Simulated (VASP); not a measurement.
# Ir (P6_3/mmc) in VASP: notebook

Ir is run at these levels: LDA; tasks: single point.

Everything below comes from runs of VASP 6.6.1. Logs are shortened: lines on timing, memory, paths and dates and some standing lists are left out, and cuts for length are marked.

## Step 1: The cell of the first run

The structure is hexagonal, space group P6_3/mmc (No. 194). Conventional cell: a = 3.926 Å, b = 3.926 Å, c = 6.182 Å, α = 90.00°, β = 90.00°, γ = 120.00°. Ir (site symmetry 3m) has 4 Ir at 2.38 Å within 3.1 Å.

This isn't the form of Ir at room conditions, which is fcc.

## Step 2: Single point, LDA

INCAR

```
PREC = Accurate
ENCUT = 520
EDIFF = 1E-6
ISMEAR = 0
SIGMA = 0.1
LREAL = False
LASPH = True
NELM = 100
ALGO = Normal
ISIF = 2
LWAVE = False
LCHARG = False
GGA = CA
NBANDS = 26
```

KPOINTS

```
regular mesh
0
Gamma
  6 6 4
```

POSCAR

```
Ir
1.0
    3.9256208001      0.0000000000      0.0000000000
   -1.9628104001      3.3996873385      0.0000000000
    0.0000000000      0.0000000000      6.1823460672
Ir
4
Direct
    0.3333333333      0.6666666667      0.0574407948
    0.6666666667      0.3333333333      0.5574407948
    0.3333333333      0.6666666667      0.4425592052
    0.6666666667      0.3333333333      0.9425592052
```

Potentials or basis: VASP PAW LDA potentials, release 64 (Ir).

Launch:

```bash
$ cat potpaw_LDA.64/Ir/POTCAR > POTCAR
$ mpirun -np 1 vasp_std > vasp.out
```

OUTCAR:

```text
PREC = Accurate
   ENCUT = 520
   EDIFF = 1E-6
   ISMEAR = 0
   LREAL = False
   LASPH = True
   NELM = 100
   ISIF = 2
   GGA = CA

 ion  position               nearest neighbor table
   1  0.333  0.667  0.057-   4 2.38   4 2.38   4 2.38   3 2.38
   2  0.667  0.333  0.557-   3 2.38   3 2.38   3 2.38   4 2.38
   3  0.333  0.667  0.443-   2 2.38   2 2.38   2 2.38   1 2.38
   4  0.667  0.333  0.943-   1 2.38   1 2.38   1 2.38   2 2.38

  LATTYP: Found a hexagonal cell.
 ALAT       =     3.9256208001
 C/A-ratio  =     1.5748709267

  Lattice vectors:

 A1 = (   3.9256208001,   0.0000000000,   0.0000000000)
 A2 = (  -1.9628104001,   3.3996873385,   0.0000000000)
 A3 = (   0.0000000000,   0.0000000000,   6.1823460672)

Analysis of symmetry for initial positions (statically):
=====================================================================
 Subroutine PRICEL returns:
 Original cell was already a primitive cell.

 Routine SETGRP: Setting up the symmetry group for a
 hexagonal supercell.

 Subroutine GETGRP returns: Found 24 space group operations
 (whereof 12 operations were pure point group operations)
 out of a pool of 24 trial point group operations.

The static configuration has the point symmetry D_3d.
 The point group associated with its full space group is D_6h.

Analysis of symmetry for dynamics (positions and initial velocities):
=====================================================================
 Subroutine PRICEL returns:
 Original cell was already a primitive cell.

 Routine SETGRP: Setting up the symmetry group for a
 hexagonal supercell.

 Subroutine GETGRP returns: Found 24 space group operations
 (whereof 12 operations were pure point group operations)
 out of a pool of 24 trial point group operations.

The dynamic configuration has the point symmetry D_3d.
 The point group associated with its full space group is D_6h.

 Subroutine INISYM returns: Found 24 space group operations
 (whereof 12 operations are pure point group operations),
 and found     1 'primitive' translations

----------------------------------------------------------------------------------------

                                     Primitive cell

  volume of cell :      82.5089

  direct lattice vectors                    reciprocal lattice vectors
     3.925620800  0.000000000  0.000000000     0.254736779  0.147072348  0.000000000
    -1.962810400  3.399687339  0.000000000     0.000000000  0.294144696  0.000000000
     0.000000000  0.000000000  6.182346067     0.000000000  0.000000000  0.161750893

  length of vectors
     3.925620800  3.925620800  6.182346067     0.294144696  0.294144696  0.161750893

  position of ions in fractional coordinates (direct lattice)
     0.333333333  0.666666667  0.057440795
     0.666666667  0.333333333  0.557440795
     0.333333333  0.666666667  0.442559205
     0.666666667  0.333333333  0.942559205

  ion indices of the primitive-cell ions
   primitive index   ion index
                 1           1
                 2           2
                 3           3
                 4           4

----------------------------------------------------------------------------------------

 KPOINTS: regular mesh

Automatic generation of k-mesh.
 Grid dimensions read from file:
 generate k-points for:    6    6    4

 Generating k-lattice:

  Cartesian coordinates                     Fractional coordinates (reciprocal lattice)
     0.042456130  0.024512058  0.000000000     0.166666667  0.000000000  0.000000000
     0.000000000  0.049024116  0.000000000     0.000000000  0.166666667  0.000000000
     0.000000000  0.000000000  0.040437723     0.000000000  0.000000000  0.250000000

  Length of vectors
     0.049024116  0.049024116  0.040437723

  Shift w.r.t. Gamma in fractional coordinates (k-lattice)
     0.000000000  0.000000000  0.000000000

 Subroutine IBZKPT returns following result:
 ===========================================

 Found     21 irreducible k-points:

 Following reciprocal coordinates:
            Coordinates               Weight
  0.000000  0.000000  0.000000      1.000000
  0.166667  0.000000  0.000000      6.000000
  0.333333  0.000000  0.000000      6.000000
  0.500000 -0.000000  0.000000      3.000000
  0.166667  0.166667  0.000000      6.000000
  0.333333  0.166667  0.000000     12.000000
[... 13 lines left out ...]
  0.333333  0.166667  0.500000     12.000000
  0.333333  0.333333  0.500000      2.000000
   k-points           NKPTS =     21   k-points in BZ     NKDIM =     21   number of bands    NBANDS=     26
   number of dos      NEDOS =    301   number of ions     NIONS =      4
   total plane-waves  NPLWV =  43200
   dimension x,y,z NGX =    30 NGY =   30 NGZ =   48
   dimension x,y,z NGXF=    60 NGYF=   60 NGZF=   96
   ions per type =               4
   NGX,Y,Z   is equivalent  to a cutoff of  12.70, 12.70, 12.91 a.u.
   NGXF,Y,Z  is equivalent  to a cutoff of  25.41, 25.41, 25.81 a.u.
 SYSTEM =  unknown system
   PREC   = accura    normal or accurate (medium, high low for compatibility)
   ISTART =      0    job   : 0-new  1-cont  2-samecut
   ICHARG =      2    charge: 1-file 2-atom 10-const
   ISPIN  =      1    spin polarized calculation?
   LNONCOLLINEAR =      F non collinear calculations
   LSORBIT =      F    spin-orbit coupling
   LASPH  =      T    aspherical Exc in radial PAW
   ENCUT  =  520.0 eV  38.22 Ry    6.18 a.u.   7.30  7.30 11.50*2*pi/ulx,y,z
   NELM   =    100;   NELMIN=  2; NELMDL= -5     # of ELM steps
   EDIFF  = 0.1E-05   stopping-criterion for ELM
   LREAL  =      F    real-space projection
   EDIFFG = 0.1E-04   stopping-criterion for IOM
   NSW    =      0    number of steps for IOM
   IBRION =     -1    ionic relax: 0-MD 1-quasi-New 2-CG
   NFREE  =      0    steps in history (QN), initial steepest desc. (CG)
   ISIF   =      2    stress and relaxation
   ISYM   =      2    0-nonsym 1-usesym 2-fastsym
   POTIM  = 0.5000    time-step for ionic-motion
   TEBEG  =    0.0;   TEEND  =   0.0 temperature during run
   PSTRESS=    0.0 pullay stress
   NELECT =      36.0000    total number of electrons
   NUPDOWN=      -1.0000    fix difference up-down
   EMIN   =  10.00;   EMAX   =-10.00  energy-range for DOS
   EFERMI =   0.00;   METHOD = LEGACY
   ISMEAR =     0;   SIGMA  =   0.10  broadening in eV -4-tet -1-fermi 0-gaus
   EFERMI_NEDOS =   21; number of points for ismear=-14 and -15
   IALGO  =     38    algorithm
   IMIX   =      4    mixing-type and parameters
     AMIX     =   0.40;   BMIX     =  1.00
     AMIX_MAG =   1.60;   BMIX_MAG =  1.00
  volume/ion in A,a.u.               =      20.63       139.20
  Fermi-wavevector in a.u.,A,eV,Ry     =   1.241677  2.346430 20.976957  1.541763
  Thomas-Fermi vector in A             =   2.376065
   LORBIT       =      0    0 simple, 1 ext, 2 COOP (PROOUT), +10 PAW based schemes
   GGA     = CA    functional components
   LHFCALC =     F    Hartree Fock is set to
   AEXX    =    0.0000 exact exchange contribution
   IVDW    =     0    specifies the selected vdW correction
   LEPSILON=     F    determine dielectric tensor
   LRPA    =     F    only Hartree local field effects (RPA)
 non-spin polarized calculation
 Gauss-broadening in eV      SIGMA  =   0.10
  energy-cutoff  :      520.00
  volume of cell :       82.51
 maximum number of plane-waves:      2255
 NGX is ok and might be reduce to    30
   NGX = 15   NGY = 15   NGZ = 23

 number of electron      36.0000000 magnetization

 Free energy of the ion-electron system (eV)
  ---------------------------------------------------
  ext. energy  EPLUGINS =         0.00000000
  ---------------------------------------------------
  free energy    TOTEN  =       -36.21835784 eV

  energy without entropy =      -36.17724960  energy(sigma->0) =      -36.19780372

 E-fermi :   5.5268     XC(G=0): -11.6314

 val. band max:        5.5184726537   @ k =   0.3333   0.1667   0.2500
 cond. band min:       5.5319530232   @ k =   0.5000  -0.0000   0.2500
 fundamental gap:      0.0134803695
 Fermi energy:         5.5267657791

 k-point     1 :       0.0000    0.0000    0.0000
  band No.  band energies     occupation
      1      -2.7747      2.00000
      2      -0.4752      2.00000
      3      -0.1511      2.00000
      4      -0.1511      2.00000
      5       0.3167      2.00000
      6       0.3167      2.00000
[... 18 lines left out ...]
     25      14.1032      0.00000
     26      14.6339      0.00000

 k-point     2 :       0.1667    0.0000    0.0000
  band No.  band energies     occupation
      1      -2.3599      2.00000
      2      -0.5816      2.00000
      3      -0.2806      2.00000
      4      -0.1669      2.00000
      5       0.0064      2.00000
      6       0.5100      2.00000
[... 18 lines left out ...]
     25      12.6191      0.00000
     26      14.8600      0.00000

 k-point     3 :       0.3333    0.0000    0.0000
  band No.  band energies     occupation
      1      -1.3438      2.00000
      2      -0.8687      2.00000
      3      -0.2541      2.00000
      4      -0.1727      2.00000
      5       0.2090      2.00000
      6       0.3291      2.00000
[... 18 lines left out ...]
     25      10.3048      0.00000
     26      11.3822      0.00000

 k-point     4 :       0.5000   -0.0000    0.0000
  band No.  band energies     occupation
      1      -0.8056      2.00000
      2      -0.6128      2.00000
      3      -0.4898      2.00000
      4      -0.1857      2.00000
      5       0.1830      2.00000
      6       0.3339      2.00000
[... 18 lines left out ...]
     25       8.9302      0.00000
     26       9.0868      0.00000
[... 409 lines left out ...]
      1      -0.6402      2.00000
      2      -0.6402      2.00000
      3      -0.1749      2.00000
      4      -0.1749      2.00000
      5       0.1303      2.00000
      6       0.1303      2.00000
[... 18 lines left out ...]
     25      11.8665      0.00000
     26      11.8665      0.00000

 k-point    20 :       0.3333    0.1667    0.5000
  band No.  band energies     occupation
      1      -0.3931      2.00000
      2      -0.3931      2.00000
      3       0.0698      2.00000
      4       0.0698      2.00000
      5       0.3397      2.00000
      6       0.3397      2.00000
[... 18 lines left out ...]
     25      10.1850      0.00000
     26      10.1850      0.00000

 k-point    21 :       0.3333    0.3333    0.5000
  band No.  band energies     occupation
      1      -0.5653      2.00000
      2      -0.5653      2.00000
      3       0.1758      2.00000
      4       0.1758      2.00000
      5       0.4604      2.00000
      6       0.4604      2.00000
[... 18 lines left out ...]
     25       8.5335      0.00000
     26       8.5335      0.00000

------------------------ aborting loop because EDIFF is reached ----------------------------------------

  FORCE on cell =-STRESS in cart. coord.  units (eV):
  Direction    XX          YY          ZZ          XY          YZ          ZX
  --------------------------------------------------------------------------------------
  -------------------------------------------------------------------------------------
  Total        0.0207585      0.0207585     -0.0710313     -0.0000000      0.0000000     -0.0000000
  in kB        0.4030937      0.4030937     -1.3793040     -0.0000000      0.0000000     -0.0000000
  external PRESSURE =      -0.1910389 kB  Pullay stress =       0.0000000 kB

 VOLUME and BASIS-vectors are now :
 -----------------------------------------------------------------------------
  energy-cutoff  :      520.00
  volume of cell :       82.51
      direct lattice vectors                 reciprocal lattice vectors
     3.925620800  0.000000000  0.000000000     0.254736779  0.147072348  0.000000000
    -1.962810400  3.399687339  0.000000000     0.000000000  0.294144696  0.000000000
     0.000000000  0.000000000  6.182346067     0.000000000  0.000000000  0.161750893

 POSITION                                       TOTAL-FORCE (eV/Angst)
 -----------------------------------------------------------------------------------
     -0.00000      2.26646      0.35512         0.000000      0.000000      0.044898
      1.96281      1.13323      3.44629        -0.000000      0.000000      0.044898
     -0.00000      2.26646      2.73605         0.000000     -0.000000     -0.044898
      1.96281      1.13323      5.82723        -0.000000      0.000000     -0.044898
 -----------------------------------------------------------------------------------
    total drift:                               -0.000000      0.000000     -0.000000

  FREE ENERGIE OF THE ION-ELECTRON SYSTEM (eV)
  ---------------------------------------------------
  free  energy   TOTEN  =       -36.2183578381 eV

  energy  without entropy=      -36.1772495993  energy(sigma->0) =      -36.19780372
```

Wall time 51 s (1 thread of Intel Xeon 8259CL, shared host); peak memory 0.18 GiB.

Results:

* Free energy: -36.2184 eV
* Pressure: 0.0 GPa
* Largest force: 0.045 eV/Å
* Band gap on the k mesh: zero (bands 18 and 19 overlap by 0.50 eV)

Forces in eV/Å, atoms in the order of the input:
```
Ir   0.000  0.000  0.045
Ir   0.000  0.000  0.045
Ir   0.000  0.000 -0.045
Ir   0.000  0.000 -0.045
```

Levels at points of the mesh, in eV from the Fermi level:
| k point | band 16 | band 17 | band 18 | band 19 | band 20 | band 21 |
| --- | --- | --- | --- | --- | --- | --- |
| (0.00, 0.00, 0.00) | -1.29 | -1.29 | -1.11 | 0.09 | 0.09 | 1.01 |
| (0.50, 0.00, 0.00) | -1.36 | -0.71 | -0.16 | 0.90 | 0.94 | 1.07 |
| (0.00, 0.00, 0.50) | -1.75 | -1.75 | -1.75 | 0.60 | 0.60 | 0.60 |
| (0.50, 0.00, 0.50) | -1.28 | 0.02 | 0.02 | 0.34 | 0.34 | 0.57 |

Caveat: spin-orbit coupling is left out, which moves the levels of the heavy elements.

## Step 3: Single point, LDA

This run uses another cell than the first one, of 31.76 Å³/atom.

INCAR

```
PREC = Accurate
ENCUT = 520
EDIFF = 1E-6
ISMEAR = 0
SIGMA = 0.1
LREAL = F
LASPH = T
NELM = 60
ALGO = Fast
ISIF = 2
LWAVE = F
LCHARG = F
GGA = CA
NBANDS = 26
```

KPOINTS is that of step 2.

POSCAR

```
Ir
1.0
    4.4592791634      0.0000000000      0.0000000000
   -2.2296395817      3.8618490380      0.0000000000
    0.0000000000      0.0000000000      7.3764130488
Ir
4
Direct
    0.3333333333      0.6666666667      0.0630332895
    0.6666666667      0.3333333333      0.5630332895
    0.3333333333      0.6666666667      0.4369667105
    0.6666666667      0.3333333333      0.9369667105
```

Potentials or basis: VASP PAW LDA potentials, release 64 (Ir).

Launch:

```bash
$ cat potpaw_LDA.64/Ir/POTCAR > POTCAR
$ mpirun -np 1 vasp_std > vasp.out
```

Run time: 2.1 min. Hardware: 1 thread of Intel Xeon 8259CL, shared host; peak memory 0.23 GiB.

The run converged. Its results:

```yaml
Free_energy: -29.6553 eV
Pressure: -30.2 GPa
Largest_force: 0.142 eV/Å
Band_gap_on_the_k_mesh: zero (bands 18 and 19 overlap by 0.20 eV)
```

Forces on the atoms (eV/Å):
```
Ir   0.000  0.000 -0.142
Ir   0.000  0.000 -0.142
Ir   0.000  0.000  0.142
Ir   0.000  0.000  0.142
```

Stress tensor (GPa, compression positive):
```
-29.94   0.00   0.00
  0.00 -29.94   0.00
  0.00   0.00 -30.85
```

Levels at points of the mesh, in eV from the Fermi level:
```
           k point  band 16  band 17  band 18  band 19  band 20  band 21
(0.00, 0.00, 0.00)    -0.67    -0.66    -0.66     0.12     0.12     0.36
(0.50, 0.00, 0.00)    -0.61    -0.58    -0.15     0.25     0.40     0.45
(0.00, 0.00, 0.50)    -0.81    -0.81    -0.81     0.22     0.22     0.22
(0.50, 0.00, 0.50)    -0.82     0.00     0.00     0.10     0.10     0.59
```

Caveat: the cell stands under tension; spin-orbit coupling is left out, which moves the levels of the heavy elements.
